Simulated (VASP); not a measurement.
# Mg3CdS2 (P6/mmm) in VASP: further runs

Runs on Mg3CdS2. Level: PBE. Tasks: single point, relaxation of cell and atoms.

Program: VASP 6.6.1. These are calculated values, not measurements. Logs are shortened: lines on timing, memory, paths and dates and some standing lists are left out, and cuts for length are marked.

### Step 1. The cell of the first run

The structure is hexagonal, space group P6/mmm (No. 191). The conventional cell has a = 5.818 Å, b = 5.818 Å, c = 4.477 Å, α = 90.00°, β = 90.00°, γ = 120.00°. Within 3.7 Å of Mg (site symmetry mmm) lie 4 S at 2.80 Å and 4 Mg at 2.91 Å and 4 Cd at 3.67 Å. Cd (site symmetry 6/mmm) has 6 S at 3.36 Å and 12 Mg at 3.67 Å and 2 Cd at 4.48 Å within 4.5 Å. Within 3.7 Å of S (site symmetry -6m2) lie 6 Mg at 2.80 Å and 3 Cd at 3.36 Å and 3 S at 3.36 Å.

The cell was generated, and may not be a known phase.

### Step 2. Single point, PBE

INCAR reads:

```
PREC = Accurate
ENCUT = 520
EDIFF = 1E-6
ISMEAR = 0
SIGMA = 0.1
LREAL = False
LASPH = True
NELM = 60
ALGO = Normal
ISIF = 2
LWAVE = False
LCHARG = False
GGA = PE
NBANDS = 24
```

KPOINTS reads:

```
regular mesh
0
Gamma
  3 3 4
```

POSCAR reads:

```
Mg3CdS2
1.0
    5.8182960600      0.0000000000      0.0000000000
   -2.9091480300      5.0387922000      0.0000000000
    0.0000000000      0.0000000000      4.4771745600
Mg Cd S
3 1 2
Direct
    0.0000000000      0.5000000000      0.5000000000
    0.5000000000      0.5000000000      0.5000000000
    0.5000000000      0.0000000000      0.5000000000
    0.0000000000      0.0000000000      0.0000000000
    0.6666666700      0.3333333300      0.0000000000
    0.3333333300      0.6666666700      0.0000000000
```

Potentials or basis: VASP PAW PBE potentials, release 64 (Mg, Cd, S).

Started as:

```bash
cat potpaw_PBE.64/Mg/POTCAR potpaw_PBE.64/Cd/POTCAR potpaw_PBE.64/S/POTCAR > POTCAR
mpirun -np 1 vasp_std > vasp.out
```

OUTCAR:

```text
PREC = Accurate
   ENCUT = 520
   EDIFF = 1E-6
   ISMEAR = 0
   LREAL = False
   LASPH = True
   NELM = 60
   ISIF = 2
   GGA = PE

 ion  position               nearest neighbor table
   1  0.000  0.500  0.500-   5 2.80   6 2.80   5 2.80   6 2.80   2 2.91   2 2.91   3 2.91   3 2.91
                             4 3.67   4 3.67   4 3.67   4 3.67
   2  0.500  0.500  0.500-   5 2.80   6 2.80   5 2.80   6 2.80   1 2.91   1 2.91   3 2.91   3 2.91
                             4 3.67   4 3.67   4 3.67   4 3.67
   3  0.500  0.000  0.500-   5 2.80   6 2.80   5 2.80   6 2.80   1 2.91   2 2.91   2 2.91   1 2.91
                             4 3.67   4 3.67   4 3.67   4 3.67
   4  0.000  0.000  0.000-   3 3.67   3 3.67   3 3.67   3 3.67   2 3.67   2 3.67   1 3.67   1 3.67
                             1 3.67   1 3.67   2 3.67   2 3.67
   5  0.667  0.333  0.000-   1 2.80   1 2.80   3 2.80   3 2.80   2 2.80   2 2.80
   6  0.333  0.667  0.000-   1 2.80   1 2.80   3 2.80   3 2.80   2 2.80   2 2.80

  LATTYP: Found a hexagonal cell.
 ALAT       =     5.8182960600
 C/A-ratio  =     0.7694992681

  Lattice vectors:

 A1 = (   5.8182960600,   0.0000000000,   0.0000000000)
 A2 = (  -2.9091480300,   5.0387922000,   0.0000000000)
 A3 = (   0.0000000000,   0.0000000000,   4.4771745600)

Analysis of symmetry for initial positions (statically):
=====================================================================
 Subroutine PRICEL returns:
 Original cell was already a primitive cell.

 Routine SETGRP: Setting up the symmetry group for a
 hexagonal supercell.

 Subroutine GETGRP returns: Found 24 space group operations
 (whereof 24 operations were pure point group operations)
 out of a pool of 24 trial point group operations.

The static configuration has the point symmetry D_6h.

Analysis of symmetry for dynamics (positions and initial velocities):
=====================================================================
 Subroutine PRICEL returns:
 Original cell was already a primitive cell.

 Routine SETGRP: Setting up the symmetry group for a
 hexagonal supercell.

 Subroutine GETGRP returns: Found 24 space group operations
 (whereof 24 operations were pure point group operations)
 out of a pool of 24 trial point group operations.

The dynamic configuration has the point symmetry D_6h.

 Subroutine INISYM returns: Found 24 space group operations
 (whereof 24 operations are pure point group operations),
 and found     1 'primitive' translations

----------------------------------------------------------------------------------------

                                     Primitive cell

  volume of cell :     131.2582

  direct lattice vectors                    reciprocal lattice vectors
     5.818296060  0.000000000  0.000000000     0.171871625  0.099230129  0.000000000
    -2.909148030  5.038792200  0.000000000     0.000000000  0.198460258  0.000000000
     0.000000000  0.000000000  4.477174560     0.000000000  0.000000000  0.223355151

  length of vectors
     5.818296060  5.818296065  4.477174560     0.198460258  0.198460258  0.223355151

  position of ions in fractional coordinates (direct lattice)
     1.000000000  0.500000000  0.500000000
     0.500000000  0.500000000  0.500000000
     0.500000000  0.000000000  0.500000000
     0.000000000  0.000000000  0.000000000
     0.666666670  0.333333330  0.000000000
     0.333333330  0.666666670  0.000000000

  ion indices of the primitive-cell ions
   primitive index   ion index
                 1           1
                 2           2
                 3           3
                 4           4
                 5           5
                 6           6

----------------------------------------------------------------------------------------

 KPOINTS: regular mesh

Automatic generation of k-mesh.
 Grid dimensions read from file:
 generate k-points for:    3    3    4

 Generating k-lattice:

  Cartesian coordinates                     Fractional coordinates (reciprocal lattice)
     0.057290542  0.033076710  0.000000000     0.333333333 -0.000000000  0.000000000
     0.000000000  0.066153419  0.000000000     0.000000000  0.333333333  0.000000000
     0.000000000  0.000000000  0.055838788     0.000000000  0.000000000  0.250000000

  Length of vectors
     0.066153419  0.066153419  0.055838788

  Shift w.r.t. Gamma in fractional coordinates (k-lattice)
     0.000000000  0.000000000  0.000000000

 Subroutine IBZKPT returns following result:
 ===========================================

 Found      9 irreducible k-points:

 Following reciprocal coordinates:
            Coordinates               Weight
  0.000000  0.000000  0.000000      1.000000
  0.333333  0.000000  0.000000      6.000000
  0.333333  0.333333  0.000000      2.000000
  0.000000  0.000000  0.250000      2.000000
  0.333333  0.000000  0.250000     12.000000
  0.333333  0.333333  0.250000      4.000000
  0.000000  0.000000  0.500000      1.000000
  0.333333  0.000000  0.500000      6.000000
  0.333333  0.333333  0.500000      2.000000
   k-points           NKPTS =      9   k-points in BZ     NKDIM =      9   number of bands    NBANDS=     24
   number of dos      NEDOS =    301   number of ions     NIONS =      6
   total plane-waves  NPLWV =  82944
   dimension x,y,z NGX =    48 NGY =   48 NGZ =   36
   dimension x,y,z NGXF=    96 NGYF=   96 NGZF=   72
   ions per type =               3   1   2
   NGX,Y,Z   is equivalent  to a cutoff of  13.72, 13.72, 13.37 a.u.
   NGXF,Y,Z  is equivalent  to a cutoff of  27.43, 27.43, 26.73 a.u.
 SYSTEM =  unknown system
   PREC   = accura    normal or accurate (medium, high low for compatibility)
   ISTART =      0    job   : 0-new  1-cont  2-samecut
   ICHARG =      2    charge: 1-file 2-atom 10-const
   ISPIN  =      1    spin polarized calculation?
   LNONCOLLINEAR =      F non collinear calculations
   LSORBIT =      F    spin-orbit coupling
   LASPH  =      T    aspherical Exc in radial PAW
   ENCUT  =  520.0 eV  38.22 Ry    6.18 a.u.  10.82 10.82  8.32*2*pi/ulx,y,z
   NELM   =     60;   NELMIN=  2; NELMDL= -5     # of ELM steps
   EDIFF  = 0.1E-05   stopping-criterion for ELM
   LREAL  =      F    real-space projection
   EDIFFG = 0.1E-04   stopping-criterion for IOM
   NSW    =      0    number of steps for IOM
   IBRION =     -1    ionic relax: 0-MD 1-quasi-New 2-CG
   NFREE  =      0    steps in history (QN), initial steepest desc. (CG)
   ISIF   =      2    stress and relaxation
   ISYM   =      2    0-nonsym 1-usesym 2-fastsym
   POTIM  = 0.5000    time-step for ionic-motion
   TEBEG  =    0.0;   TEEND  =   0.0 temperature during run
   PSTRESS=    0.0 pullay stress
   NELECT =      30.0000    total number of electrons
   NUPDOWN=      -1.0000    fix difference up-down
   EMIN   =  10.00;   EMAX   =-10.00  energy-range for DOS
   EFERMI =   0.00;   METHOD = LEGACY
   ISMEAR =     0;   SIGMA  =   0.10  broadening in eV -4-tet -1-fermi 0-gaus
   EFERMI_NEDOS =   21; number of points for ismear=-14 and -15
   IALGO  =     38    algorithm
   IMIX   =      4    mixing-type and parameters
     AMIX     =   0.40;   BMIX     =  1.00
     AMIX_MAG =   1.60;   BMIX_MAG =  1.00
  volume/ion in A,a.u.               =      21.88       147.63
  Fermi-wavevector in a.u.,A,eV,Ry     =   1.000936  1.891496 13.631319  1.001874
  Thomas-Fermi vector in A             =   2.133326
   LORBIT       =      0    0 simple, 1 ext, 2 COOP (PROOUT), +10 PAW based schemes
   GGA     = PE    functional components
   LHFCALC =     F    Hartree Fock is set to
   AEXX    =    0.0000 exact exchange contribution
   IVDW    =     0    specifies the selected vdW correction
   LEPSILON=     F    determine dielectric tensor
   LRPA    =     F    only Hartree local field effects (RPA)
 non-spin polarized calculation
 Gauss-broadening in eV      SIGMA  =   0.10
  energy-cutoff  :      520.00
  volume of cell :      131.26
 maximum number of plane-waves:      3573
 NGX is ok and might be reduce to    48

 number of electron      30.0000004 magnetization

 Free energy of the ion-electron system (eV)
  ---------------------------------------------------
  ext. energy  EPLUGINS =         0.00000000
  ---------------------------------------------------
  free energy    TOTEN  =       -14.58734470 eV

  energy without entropy =      -14.56657650  energy(sigma->0) =      -14.57696060

 E-fermi :   3.4882     XC(G=0):  -9.2146

 val. band max:        3.4481035811   @ k =   0.3333   0.0000   0.5000
 cond. band min:       3.5594488437   @ k =   0.3333   0.0000   0.2500
 fundamental gap:      0.1113452626
 Fermi energy:         3.4882266121

 k-point     1 :       0.0000    0.0000    0.0000
  band No.  band energies     occupation
      1     -10.0290      2.00000
      2      -8.8178      2.00000
      3      -4.7569      2.00000
      4      -4.7569      2.00000
      5      -4.6909      2.00000
      6      -4.6861      2.00000
[... 16 lines left out ...]
     23       8.0485      0.00000
     24       9.8693      0.00000

 k-point     2 :       0.3333    0.0000    0.0000
  band No.  band energies     occupation
      1      -9.7932      2.00000
      2      -9.1183      2.00000
      3      -4.7198      2.00000
      4      -4.7015      2.00000
      5      -4.6951      2.00000
      6      -4.6871      2.00000
[... 16 lines left out ...]
     23       8.8152      0.00000
     24       9.1306      0.00000

 k-point     3 :       0.3333    0.3333    0.0000
  band No.  band energies     occupation
      1      -9.4676      2.00000
      2      -9.4676      2.00000
      3      -4.7112      2.00000
      4      -4.6934      2.00000
      5      -4.6934      2.00000
      6      -4.6753      2.00000
[... 16 lines left out ...]
     23       8.9453      0.00000
     24       8.9453      0.00000
[... 109 lines left out ...]
 k-point     8 :       0.3333    0.0000    0.5000
  band No.  band energies     occupation
      1      -9.5612      2.00000
      2      -8.9566      2.00000
      3      -4.7667      2.00000
      4      -4.7274      2.00000
      5      -4.7118      2.00000
      6      -4.6645      2.00000
[... 16 lines left out ...]
     23       8.6933      0.00000
     24      10.2078      0.00000

 k-point     9 :       0.3333    0.3333    0.5000
  band No.  band energies     occupation
      1      -9.2689      2.00000
      2      -9.2689      2.00000
      3      -4.7551      2.00000
      4      -4.7551      2.00000
      5      -4.6703      2.00000
      6      -4.6703      2.00000
[... 16 lines left out ...]
     23       9.2152      0.00000
     24       9.8752      0.00000

------------------------ aborting loop because EDIFF is reached ----------------------------------------

  FORCE on cell =-STRESS in cart. coord.  units (eV):
  Direction    XX          YY          ZZ          XY          YZ          ZX
  --------------------------------------------------------------------------------------
  -------------------------------------------------------------------------------------
  Total        5.0698284      5.0698284    -13.2139110      0.0000000      0.0000000      0.0000000
  in kB       61.8838820     61.8838821   -161.2930544      0.0000000      0.0000000      0.0000000
  external PRESSURE =     -12.5084301 kB  Pullay stress =       0.0000000 kB

 VOLUME and BASIS-vectors are now :
 -----------------------------------------------------------------------------
  energy-cutoff  :      520.00
  volume of cell :      131.26
      direct lattice vectors                 reciprocal lattice vectors
     5.818296060  0.000000000  0.000000000     0.171871625  0.099230129  0.000000000
    -2.909148030  5.038792200  0.000000000     0.000000000  0.198460258  0.000000000
     0.000000000  0.000000000  4.477174560     0.000000000  0.000000000  0.223355151

 POSITION                                       TOTAL-FORCE (eV/Angst)
 -----------------------------------------------------------------------------------
     -1.45457      2.51940      2.23859         0.000000      0.000000      0.000000
      1.45457      2.51940      2.23859         0.000000      0.000000      0.000000
      2.90915      0.00000      2.23859         0.000000      0.000000      0.000000
      0.00000      0.00000      0.00000         0.000000      0.000000      0.000000
      2.90915      1.67960      0.00000        -0.000000     -0.000000      0.000000
     -0.00000      3.35919      0.00000        -0.000000      0.000000      0.000000
 -----------------------------------------------------------------------------------
    total drift:                                0.000000      0.000000     -0.000000

  FREE ENERGIE OF THE ION-ELECTRON SYSTEM (eV)
  ---------------------------------------------------
  free  energy   TOTEN  =       -14.5873446955 eV

  energy  without entropy=      -14.5665764990  energy(sigma->0) =      -14.57696060
```

Run time: 32 s. Hardware: 1 thread of Intel Xeon Platinum 8488C (Sapphire Rapids), shared host; peak memory 0.27 GiB.

What came out:

```
Free energy            : -14.5873 eV
Pressure               : -1.3 GPa
Band gap on the k mesh : zero (bands 15 and 16 overlap by 1.61 eV)
```

Stress tensor (GPa, compression positive):
```
  6.19   0.00   0.00
  0.00   6.19   0.00
  0.00   0.00 -16.13
```

Caveat: the k points lie up to 0.42 Å⁻¹ apart, too coarse for converged energies and pressures of a metal.

### Step 3. Single point, PBE

This run uses another cell than the first one, of 22.28 Å³/atom.

INCAR reads:

```
ALGO = Normal
EDIFF = 1E-7
ENCUT = 520
GGA = PE
ISIF = 2
ISMEAR = 0
LASPH = T
LCHARG = F
LREAL = F
LWAVE = F
NBANDS = 24
NELM = 60
PREC = Accurate
SIGMA = 0.1
```

KPOINTS reads:

```
k-points
0
Gamma
  6 6 10
```

POSCAR reads:

```
Mg3CdS2
1.0
    6.6761063449      0.0000000000      0.0000000000
   -3.3380531724      5.7816776930      0.0000000000
    0.0000000000      0.0000000000      3.4640007379
Mg Cd S
3 1 2
Direct
    0.0000000000      0.5000000000      0.5000000000
    0.5000000000      0.5000000000      0.5000000000
    0.5000000000      0.0000000000      0.5000000000
    0.0000000000      0.0000000000      0.0000000000
    0.6666666667      0.3333333333      0.0000000000
    0.3333333333      0.6666666667      0.0000000000
```

Potentials or basis: VASP PAW PBE potentials, release 64 (Mg, Cd, S).

Started as:

```bash
cat potpaw_PBE.64/Mg/POTCAR potpaw_PBE.64/Cd/POTCAR potpaw_PBE.64/S/POTCAR > POTCAR
mpirun -np 1 vasp_std > vasp.out
```

Wall time 1.9 min (1 thread of Intel Xeon Platinum 8488C (Sapphire Rapids), shared host); peak memory 0.34 GiB.

Results (log left out):

| Quantity | Value |
| --- | --- |
| Free energy | -17.0266 eV |
| Pressure | -0.1 GPa |
| Band gap on the k mesh | zero (bands 15 and 16 overlap by 1.24 eV) |

Levels at points of the mesh, in eV from the Fermi level:
```csv
k point,band 12,band 13,band 14,band 15,band 16,band 17,band 18,band 19
"(0.00, 0.00, 0.00)",-4.58,-3.47,-3.19,0.02,0.02,1.00,2.85,3.26
"(0.50, 0.00, 0.00)",-3.37,-3.37,-3.28,-0.90,-0.04,0.97,2.69,2.77
"(0.00, 0.00, 0.50)",-3.93,-3.93,-1.53,-0.61,-0.05,-0.05,0.85,0.85
"(0.50, 0.00, 0.50)",-4.20,-3.61,-1.73,-0.90,-0.64,1.17,2.14,2.44
```

### Step 4. Single point, PBE

This run uses another cell than the first one, of 22.23 Å³/atom.

INCAR reads:

```
SYSTEM = Mg3CdS2
PREC = Accurate
ENCUT = 520
EDIFF = 1E-6
ISMEAR = 0
SIGMA = 0.1
LREAL = .FALSE.
LASPH = .TRUE.
NELM = 80
ALGO = Normal
ISIF = 2
LWAVE = .FALSE.
LCHARG = .TRUE.
GGA = PE
LELF = .TRUE.
LVHAR = .TRUE.
NBANDS = 24
```

KPOINTS reads:

```
Automatic mesh
0
G
  6 6 8
  0 0 0
```

Edit POSCAR of step 3 so:

```diff
@@ -2,5 +2,5 @@
 1.0
-    6.6761063449      0.0000000000      0.0000000000
-   -3.3380531724      5.7816776930      0.0000000000
-    0.0000000000      0.0000000000      3.4640007379
+    6.6355258572      0.0000000000      0.0000000000
+   -3.3177629286      5.7465339598      0.0000000000
+    0.0000000000      0.0000000000      3.4973741092
 Mg Cd S
```

Started as:

```bash
cat potpaw_PBE.64/Mg/POTCAR potpaw_PBE.64/Cd/POTCAR potpaw_PBE.64/S/POTCAR > POTCAR
mpirun -np 1 vasp_std > vasp.out
```

It took 81 s on 1 thread of Intel Xeon Platinum 8488C (Sapphire Rapids), shared host; peak memory 0.33 GiB.

Results (log left out):

| Item | Value |
| --- | --- |
| Free energy | -17.0185 eV |
| Pressure | -0.1 GPa |
| Band gap on the k mesh | zero (bands 15 and 16 overlap by 1.27 eV) |

Levels at points of the mesh, in eV from the Fermi level:
| k point | band 13 | band 14 | band 15 | band 16 | band 17 | band 18 |
| --- | --- | --- | --- | --- | --- | --- |
| (0.00, 0.00, 0.00) | -3.58 | -3.29 | 0.08 | 0.08 | 0.93 | 2.70 |
| (0.50, 0.00, 0.00) | -3.39 | -3.32 | -0.88 | 0.00 | 0.98 | 2.57 |
| (0.00, 0.00, 0.50) | -3.92 | -1.59 | -0.63 | -0.06 | -0.06 | 0.82 |
| (0.50, 0.00, 0.50) | -3.58 | -1.77 | -0.94 | -0.67 | 1.17 | 2.16 |

(Continued in part 2 of 2.)

The gap in the log of VASP goes by the Fermi energy; the results here count the filled bands.